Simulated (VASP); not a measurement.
# NbSnSe4 (I222) in VASP: single point with PBE

Aim: the single point of NbSnSe4 with PBE.

Program: VASP 6.6.1. These are calculated values, not measurements. Logs are shortened: lines on timing, memory, paths and dates and some standing lists are left out, and cuts for length are marked.

## (1) The cell of the first run

Symmetry: I222, No. 23, orthorhombic system. The conventional cell has a = 6.402 Å, b = 6.731 Å, c = 10.555 Å, α = 90.00°, β = 90.00°, γ = 90.00°. Nb (site symmetry 222) has 4 Se at 2.44 Å within 3.2 Å. Sn (site symmetry 222) has 4 Se at 2.66 Å and 2 Nb at 3.37 Å within 3.5 Å. Within 3.2 Å of Se (site symmetry 1) lie 1 Nb at 2.44 Å and 1 Sn at 2.66 Å.

The cell was built from a structure type or drawn by symmetry, and may not be a known phase.

## (2) Single point, PBE

Input file INCAR:

```
  PREC = Accurate
  ENCUT = 500
  EDIFF = 1E-6
  ISMEAR = 0
  SIGMA = 0.15
  LREAL = False
  LASPH = True
  NELM = 120
  ALGO = Normal
  ISIF = 2
  LWAVE = False
  LCHARG = False
  GGA = PE
  NBANDS = 34
  GGA_COMPAT = False
```

Input file KPOINTS:

```
Automatic mesh
0
Gamma
  3 3 3
```

Input file POSCAR:

```
NbSnSe4
1.0
   -3.3654656902      3.2009989825      5.2775763699
    3.3654656902     -3.2009989825      5.2775763699
    3.3654656902      3.2009989825     -5.2775763699
Nb Sn Se
1 1 4
Direct
    0.0000000000      0.5000000000      0.5000000000
    0.0000000000      0.0000000000      0.0000000000
    0.9123559745      0.4007291916      0.0602499218
    0.3404792698      0.8521060526      0.9397500782
    0.6595207302      0.5992708084      0.5116267828
    0.0876440255      0.1478939474      0.4883732172
```

Potentials or basis: VASP PAW PBE potentials, release 64 (Nb_sv, Sn_d, Se).

Run with:

```sh
cat potpaw_PBE.64/Nb_sv/POTCAR potpaw_PBE.64/Sn_d/POTCAR potpaw_PBE.64/Se/POTCAR > POTCAR
mpirun -np 1 vasp_std > vasp.out
```

OUTCAR:

```text
PREC = Accurate
   ENCUT = 500
   EDIFF = 1E-6
   ISMEAR = 0
   LREAL = False
   LASPH = True
   NELM = 120
   ISIF = 2
   GGA = PE

 ion  position               nearest neighbor table
   1  0.000  0.500  0.500-   6 2.44   4 2.44   5 2.44   3 2.44   2 3.37   2 3.37
   2  0.000  0.000  0.000-   3 2.66   4 2.66   5 2.66   6 2.66   1 3.37   1 3.37
   3  0.912  0.401  0.060-   1 2.44   2 2.66
   4  0.340  0.852  0.940-   1 2.44   2 2.66
   5  0.660  0.599  0.512-   1 2.44   2 2.66
   6  0.088  0.148  0.488-   1 2.44   2 2.66

  LATTYP: Found a body centered orthorhombic cell.
 ALAT       =     6.4019979650
 B/A-ratio  =     1.0513798063
 C/A-ratio  =     1.6487279124

  Lattice vectors:

 A1 = (   3.3654656902,  -3.2009989825,  -5.2775763699)
 A2 = (  -3.3654656902,   3.2009989825,  -5.2775763699)
 A3 = (   3.3654656902,   3.2009989825,   5.2775763699)

Analysis of symmetry for initial positions (statically):
=====================================================================
 Subroutine PRICEL returns:
 Original cell was already a primitive cell.

 Routine SETGRP: Setting up the symmetry group for a
 body centered orthorhombic supercell.

 Subroutine GETGRP returns: Found  4 space group operations
 (whereof  4 operations were pure point group operations)
 out of a pool of  8 trial point group operations.

The static configuration has the point symmetry D_2 .

Analysis of symmetry for dynamics (positions and initial velocities):
=====================================================================
 Subroutine PRICEL returns:
 Original cell was already a primitive cell.

 Routine SETGRP: Setting up the symmetry group for a
 body centered orthorhombic supercell.

 Subroutine GETGRP returns: Found  4 space group operations
 (whereof  4 operations were pure point group operations)
 out of a pool of  8 trial point group operations.

The dynamic configuration has the point symmetry D_2 .

 Subroutine INISYM returns: Found  4 space group operations
 (whereof  4 operations are pure point group operations),
 and found     1 'primitive' translations

----------------------------------------------------------------------------------------

                                     Primitive cell

  volume of cell :     227.4182

  direct lattice vectors                    reciprocal lattice vectors
    -3.365465690  3.200998982  5.277576370     0.000000000  0.156201237  0.094740458
     3.365465690 -3.200998982  5.277576370     0.148567849  0.000000000  0.094740458
     3.365465690  3.200998982 -5.277576370     0.148567849  0.156201237  0.000000000

  length of vectors
     7.030331865  7.030331865  7.030331865     0.182687111  0.176204881  0.215571873

  position of ions in fractional coordinates (direct lattice)
     0.000000000  0.500000000  0.500000000
     0.000000000  0.000000000  0.000000000
     0.912355975  0.400729192  0.060249922
     0.340479270  0.852106053  0.939750078
     0.659520730  0.599270808  0.511626783
     0.087644025  0.147893947  0.488373217

  ion indices of the primitive-cell ions
   primitive index   ion index
                 1           1
                 2           2
                 3           3
                 4           4
                 5           5
                 6           6

----------------------------------------------------------------------------------------

 KPOINTS: Automatic mesh

Automatic generation of k-mesh.
 Grid dimensions read from file:
 generate k-points for:    3    3    3

 Generating k-lattice:

  Cartesian coordinates                     Fractional coordinates (reciprocal lattice)
     0.000000000  0.052067079  0.031580153     0.333333333 -0.000000000  0.000000000
     0.049522616  0.000000000  0.031580153     0.000000000  0.333333333  0.000000000
     0.049522616  0.052067079  0.000000000     0.000000000 -0.000000000  0.333333333

  Length of vectors
     0.060895704  0.058734960  0.071857291

  Shift w.r.t. Gamma in fractional coordinates (k-lattice)
     0.000000000  0.000000000  0.000000000

 Subroutine IBZKPT returns following result:
 ===========================================

 Found      8 irreducible k-points:

 Following reciprocal coordinates:
            Coordinates               Weight
  0.000000  0.000000  0.000000      1.000000
  0.333333 -0.000000  0.000000      4.000000
  0.000000  0.333333  0.000000      4.000000
  0.333333  0.333333  0.000000      8.000000
 -0.333333  0.333333 -0.000000      4.000000
 -0.333333  0.333333  0.333333      2.000000
  0.333333 -0.333333  0.333333      2.000000
 -0.333333 -0.333333  0.333333      2.000000
   k-points           NKPTS =      8   k-points in BZ     NKDIM =      8   number of bands    NBANDS=     34
   number of dos      NEDOS =    301   number of ions     NIONS =      6
   total plane-waves  NPLWV = 157464
   dimension x,y,z NGX =    54 NGY =   54 NGZ =   54
   dimension x,y,z NGXF=   108 NGYF=  108 NGZF=  108
   ions per type =               1   1   4
   NGX,Y,Z   is equivalent  to a cutoff of  12.77, 12.77, 12.77 a.u.
   NGXF,Y,Z  is equivalent  to a cutoff of  25.54, 25.54, 25.54 a.u.
 SYSTEM =  unknown system
   PREC   = accura    normal or accurate (medium, high low for compatibility)
   ISTART =      0    job   : 0-new  1-cont  2-samecut
   ICHARG =      2    charge: 1-file 2-atom 10-const
   ISPIN  =      1    spin polarized calculation?
   LNONCOLLINEAR =      F non collinear calculations
   LSORBIT =      F    spin-orbit coupling
   LASPH  =      T    aspherical Exc in radial PAW
   ENCUT  =  500.0 eV  36.75 Ry    6.06 a.u.  12.82 12.82 12.82*2*pi/ulx,y,z
   NELM   =    120;   NELMIN=  2; NELMDL= -5     # of ELM steps
   EDIFF  = 0.1E-05   stopping-criterion for ELM
   LREAL  =      F    real-space projection
   EDIFFG = 0.1E-04   stopping-criterion for IOM
   NSW    =      0    number of steps for IOM
   IBRION =     -1    ionic relax: 0-MD 1-quasi-New 2-CG
   NFREE  =      0    steps in history (QN), initial steepest desc. (CG)
   ISIF   =      2    stress and relaxation
   ISYM   =      2    0-nonsym 1-usesym 2-fastsym
   POTIM  = 0.5000    time-step for ionic-motion
   TEBEG  =    0.0;   TEEND  =   0.0 temperature during run
   PSTRESS=    0.0 pullay stress
   NELECT =      51.0000    total number of electrons
   NUPDOWN=      -1.0000    fix difference up-down
   EMIN   =  10.00;   EMAX   =-10.00  energy-range for DOS
   EFERMI =   0.00;   METHOD = LEGACY
   ISMEAR =     0;   SIGMA  =   0.15  broadening in eV -4-tet -1-fermi 0-gaus
   EFERMI_NEDOS =   21; number of points for ismear=-14 and -15
   IALGO  =     38    algorithm
   IMIX   =      4    mixing-type and parameters
     AMIX     =   0.40;   BMIX     =  1.00
     AMIX_MAG =   1.60;   BMIX_MAG =  1.00
  volume/ion in A,a.u.               =      37.90       255.78
  Fermi-wavevector in a.u.,A,eV,Ry     =   0.994618  1.879556 13.459777  0.989266
  Thomas-Fermi vector in A             =   2.126582
   LORBIT       =      0    0 simple, 1 ext, 2 COOP (PROOUT), +10 PAW based schemes
   GGA     = PE    functional components
   LHFCALC =     F    Hartree Fock is set to
   AEXX    =    0.0000 exact exchange contribution
   IVDW    =     0    specifies the selected vdW correction
   LEPSILON=     F    determine dielectric tensor
   LRPA    =     F    only Hartree local field effects (RPA)
 non-spin polarized calculation
 Gauss-broadening in eV      SIGMA  =   0.15
  energy-cutoff  :      500.00
  volume of cell :      227.42
 maximum number of plane-waves:      5797
 NGX is ok and might be reduce to    54
   NGX = 25   NGY = 25   NGZ = 25

 number of electron      51.0000001 magnetization

 Free energy of the ion-electron system (eV)
  ---------------------------------------------------
  ext. energy  EPLUGINS =         0.00000000
  ---------------------------------------------------
  free energy    TOTEN  =       -30.72214458 eV

  energy without entropy =      -30.68122775  energy(sigma->0) =      -30.70168616

 E-fermi :   1.5202     XC(G=0):  -7.5205

 val. band max:        0.9346265731   @ k =   0.3333  -0.3333   0.3333
 cond. band min:       1.5324999996   @ k =  -0.3333   0.3333  -0.0000
 fundamental gap:      0.5978734265
 Fermi energy:         1.5201819981

 k-point     1 :       0.0000    0.0000    0.0000
  band No.  band energies     occupation
      1     -54.0044      2.00000
      2     -30.1226      2.00000
      3     -30.1198      2.00000
      4     -30.0778      2.00000
      5     -20.2768      2.00000
      6     -20.2768      2.00000
[... 26 lines left out ...]
     33       5.5341      0.00000
     34       5.7383      0.00000

 k-point     2 :       0.3333   -0.0000    0.0000
  band No.  band energies     occupation
      1     -54.0044      2.00000
      2     -30.1226      2.00000
      3     -30.1198      2.00000
      4     -30.0778      2.00000
      5     -20.2768      2.00000
      6     -20.2767      2.00000
[... 26 lines left out ...]
     33       5.3498      0.00000
     34       5.8721      0.00000

 k-point     3 :       0.0000    0.3333    0.0000
  band No.  band energies     occupation
      1     -54.0044      2.00000
      2     -30.1226      2.00000
      3     -30.1198      2.00000
      4     -30.0782      2.00000
      5     -20.2766      2.00000
      6     -20.2765      2.00000
[... 26 lines left out ...]
     33       4.9142      0.00000
     34       5.7555      0.00000

 k-point     4 :       0.3333    0.3333    0.0000
  band No.  band energies     occupation
      1     -54.0044      2.00000
      2     -30.1226      2.00000
      3     -30.1198      2.00000
      4     -30.0782      2.00000
      5     -20.2766      2.00000
      6     -20.2765      2.00000
[... 26 lines left out ...]
     33       4.8547      0.00000
     34       5.9286      0.00000

 k-point     5 :      -0.3333    0.3333   -0.0000
  band No.  band energies     occupation
      1     -54.0044      2.00000
      2     -30.1226      2.00000
      3     -30.1198      2.00000
      4     -30.0782      2.00000
      5     -20.2766      2.00000
      6     -20.2765      2.00000
[... 26 lines left out ...]
     33       5.0221      0.00000
     34       5.9953      0.00000

 k-point     6 :      -0.3333    0.3333    0.3333
  band No.  band energies     occupation
      1     -54.0044      2.00000
      2     -30.1226      2.00000
      3     -30.1198      2.00000
      4     -30.0782      2.00000
      5     -20.2766      2.00000
      6     -20.2765      2.00000
[... 26 lines left out ...]
     33       5.0064      0.00000
     34       5.4628      0.00000

 k-point     7 :       0.3333   -0.3333    0.3333
  band No.  band energies     occupation
      1     -54.0044      2.00000
      2     -30.1226      2.00000
      3     -30.1198      2.00000
      4     -30.0778      2.00000
      5     -20.2768      2.00000
      6     -20.2767      2.00000
[... 26 lines left out ...]
     33       4.8536      0.00000
     34       6.2033      0.00000

 k-point     8 :      -0.3333   -0.3333    0.3333
  band No.  band energies     occupation
      1     -54.0044      2.00000
      2     -30.1226      2.00000
      3     -30.1198      2.00000
      4     -30.0778      2.00000
      5     -20.2768      2.00000
      6     -20.2767      2.00000
[... 26 lines left out ...]
     33       4.8914      0.00000
     34       6.2456      0.00000

------------------------ aborting loop because EDIFF is reached ----------------------------------------

  FORCE on cell =-STRESS in cart. coord.  units (eV):
  Direction    XX          YY          ZZ          XY          YZ          ZX
  --------------------------------------------------------------------------------------
  -------------------------------------------------------------------------------------
  Total        0.4204779      0.1820120      0.3837549      0.0000000      0.0000000      0.0000000
  in kB        2.9622968      1.2822875      2.7035805      0.0000000      0.0000000      0.0000000
  external PRESSURE =       2.3160549 kB  Pullay stress =       0.0000000 kB

 VOLUME and BASIS-vectors are now :
 -----------------------------------------------------------------------------
  energy-cutoff  :      500.00
  volume of cell :      227.42
      direct lattice vectors                 reciprocal lattice vectors
    -3.365465690  3.200998982  5.277576370     0.000000000  0.156201237  0.094740458
     3.365465690 -3.200998982  5.277576370     0.148567849  0.000000000  0.094740458
     3.365465690  3.200998982 -5.277576370     0.148567849  0.156201237  0.000000000

 POSITION                                       TOTAL-FORCE (eV/Angst)
 -----------------------------------------------------------------------------------
      3.36547      0.00000      0.00000         0.000000     -0.000000      0.000000
      0.00000      0.00000      0.00000        -0.000000     -0.000000      0.000000
     -1.51909      1.83058      6.61193         0.051077      0.003668      0.009965
      4.88456      1.37042      1.33436        -0.051077     -0.003668      0.009965
      1.51909      1.83058      3.94322        -0.051077      0.003668     -0.009965
      1.84637      1.37042     -1.33436         0.051077     -0.003668     -0.009965
 -----------------------------------------------------------------------------------
    total drift:                               -0.000001     -0.000001     -0.000001

  FREE ENERGIE OF THE ION-ELECTRON SYSTEM (eV)
  ---------------------------------------------------
  free  energy   TOTEN  =       -30.7221445816 eV

  energy  without entropy=      -30.6812277483  energy(sigma->0) =      -30.70168616
```

Wall time 90 s (1 thread of Intel Xeon Platinum 8488C (Sapphire Rapids), shared host); peak memory 0.41 GiB.

What came out:

```yaml
Free_energy: -30.7221 eV
Pressure: 0.2 GPa
Largest_force: 0.052 eV/Å
Band_gap_on_the_k_mesh: zero (an odd number of electrons rules out a gap without spin polarisation)
```

Forces on the atoms (eV/Å):
```
Nb   0.000  0.000  0.000
Sn   0.000  0.000  0.000
Se   0.051  0.004  0.010
Se  -0.051 -0.004  0.010
Se  -0.051  0.004 -0.010
Se   0.051 -0.004 -0.010
```

Caveat: the k points lie up to 0.38 Å⁻¹ apart, too coarse for converged energies and pressures of a metal; spin-orbit coupling is left out, which moves the levels of the heavy elements.
